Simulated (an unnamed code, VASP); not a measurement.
**Mo in VASP and in the unnamed code**

The input POSCAR:

```
Mo
1.0
   -1.6338400000      1.6338400000      1.6966800000
    1.6338400000     -1.6338400000      1.6966800000
    1.6338400000      1.6338400000     -1.6966800000
Mo
1
Direct
    0.0000000000      0.0000000000      0.0000000000
```

INCAR.step1

```
SYSTEM = Mo
PREC = Accurate ; ENCUT = 520
ISMEAR = 0 ; SIGMA = 0.15
LREAL = .False. ; LASPH = .True.
NELM = 100 ; NBANDS = 13
GGA = PE ; ALGO = Normal
EDIFF = 1E-4 ; LWAVE = .True.
LCHARG = .False.
```

Contents of INCAR.step2:

```
SYSTEM = Mo
PREC = Accurate ; ENCUT = 520
EDIFF = 1E-6 ; ISMEAR = 0
SIGMA = 0.15 ; LREAL = .False.
LASPH = .True. ; NELM = 100
ALGO = Normal ; ISIF = 2
LWAVE = .False. ; LCHARG = .False.
METAGGA = R2SCAN ; LMIXTAU = .True.
NBANDS = 13 ; ISTART = 1
```

Contents of KPOINTS:

```
Automatic mesh
0
Gamma
  22 22 22
  0 0 0
```

Input for the unnamed code:

```yaml
crystal:
  lattice:
    - [-1.63384, 1.63384, 1.69668]
    - [1.63384, -1.63384, 1.69668]
    - [1.63384, 1.63384, -1.69668]
  atoms:
    - { symbol: Mo, position: [0.0, 0.0, 0.0] }
basis:
  ecutwfc: 500
kpoints:
  mp_grid: { grid: [22, 22, 22] }
hamiltonian:
  xc: r2scan
scf:
  occupations: { method: gaussian, width: 0.15 }
output:
  forces: true
  stress: true
  eigenvalues: true
```

Change from the starting cell: strain +0.040 along x and y, +0.080 along z, atoms carried along.

Alike in both runs: task single point; functional r2SCAN; k mesh 22 × 22 × 22; occupations gaussian, width 0.15 eV; no spin polarisation.

```csv
,VASP,unnamed code
version,VASP 6.6.1,unnamed code
potentials or method,"VASP PAW PBE potentials, release 64 (Mo_sv)","scalar-relativistic, plane waves, PAW"
plane-wave cutoff (eV),520,500
valence electrons in the cell,14,14
```

|  | VASP | unnamed code | unnamed code less VASP |
| --- | --- | --- | --- |
| gap on the k mesh at the Fermi level (eV) | none | none | - |
| pressure (GPa) | -28.6 | -29.1 | -0.56 |
| traceless stress, the component that is largest in VASP (GPa) | -5.82 | -5.81 | +0.006 |

VASP's potentials were made for PBE, not for r2SCAN. A gap of «none» marks a metal or a gap that the smearing closes. Both programs put the cell under strong tension, so it lies far from rest at this level. The functional is the same, so the differences come from potentials, cutoffs and numerics.

Cost of the runs:

- unnamed code: 21 s of wall time on 1 thread of an Arm Neoverse V1, started by `dft run input.yaml --threads 1 --pin off --max-ram 2560MiB --backend cpu --events-out ev --progress --plain --runs-dir out`.

Each run was timed once on a host shared with other jobs, which can slow it. A run may also have computed things that aren't shown. The unnamed code was a development build. These times show the scale of the cost.
